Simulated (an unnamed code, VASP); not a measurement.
## PbO2: VASP beside the unnamed code

File INCAR:

```
SYSTEM = PbO2
  PREC = Accurate
  ENCUT = 520
  EDIFF = 1E-7
  ISMEAR = -1
  SIGMA = 0.02
  LREAL = .False.
  LASPH = .True.
  NELM = 100
  ALGO = Normal
  ISIF = 2
  LWAVE = .False.
  LCHARG = .False.
  GGA = PE
  NBANDS = 35
```

The input KPOINTS:

```
regular mesh
0
Gamma
  4 4 6
  0 0 0
```

The input POSCAR:

```
PbO2
1.0
    4.9786870253      0.0000000000      0.0000000000
    0.0000000000      4.9786870253      0.0000000000
    0.0000000000      0.0000000000      3.3706494895
Pb O
2 4
Direct
    0.0000000000      0.0000000000      0.0000000000
    0.5000000000      0.5000000000      0.5000000000
    0.3079664343      0.3079664343      0.0000000000
    0.1920335657      0.8079664343      0.5000000000
    0.8079664343      0.1920335657      0.5000000000
    0.6920335657      0.6920335657      0.0000000000
```

Input for the unnamed code:

```yaml
crystal:
  lattice:
    - [4.9786870253, 0.0, 0.0]
    - [0.0, 4.9786870253, 0.0]
    - [0.0, 0.0, 3.3706494895]
  atoms:
    - { symbol: Pb, position: [0.0, 0.0, 0.0] }
    - { symbol: Pb, position: [0.5, 0.5, 0.5] }
    - { symbol: O, position: [0.3079664343, 0.3079664343, 0.0] }
    - { symbol: O, position: [0.1920335657, 0.8079664343, 0.5] }
    - { symbol: O, position: [0.8079664343, 0.1920335657, 0.5] }
    - { symbol: O, position: [0.6920335657, 0.6920335657, 0.0] }
kpoints:
  mp_grid: { grid: [4, 4, 6] }
hamiltonian:
  xc: pbe
scf:
  occupations: { method: fermi_dirac, width: 0.02 }
  n_extra_bands: 5
output:
  forces: true
  stress: true
  eigenvalues: true
```

Alike in both runs: task single point; functional PBE; k mesh 4 × 4 × 6; occupations fermi-dirac, width 0.02 eV; no spin polarisation.

|  | VASP | unnamed code |
| --- | --- | --- |
| version | VASP 6.6.1 | unnamed code |
| potentials or method | VASP PAW PBE potentials, release 64 (Pb_d, O) | plane waves, PAW |
| plane-wave cutoff (eV) | 520 | 420 |
| valence electrons in the cell | 52 | 52 |

The unnamed code gave:

- pressure (GPa): 8.9
- traceless stress, the component that is largest in VASP (GPa): 2.14
- rms of the force components (eV/Å): 0.082

Q: Estimate VASP's values.

A: Pressure (GPa): 9.2; traceless stress, the component that is largest in VASP (GPa): 2.27; rms of the force components (eV/Å): 0.087.

Atom by atom the forces differ by 0.006 eV/Å (rms over components).

Spin-orbit coupling is off throughout.

Run times:

- unnamed code: 3.2 s of wall time on 2 threads of an Arm Neoverse N1, started by `dft run input.yaml --threads 2 --pin off --max-ram 3686MiB --backend cpu --events-out ev --progress --plain --runs-dir out`.

Each time is that of a single run on a shared host, so it is rough. A run may also have computed things that aren't shown. The unnamed code was a development build. These times show the scale of the cost.
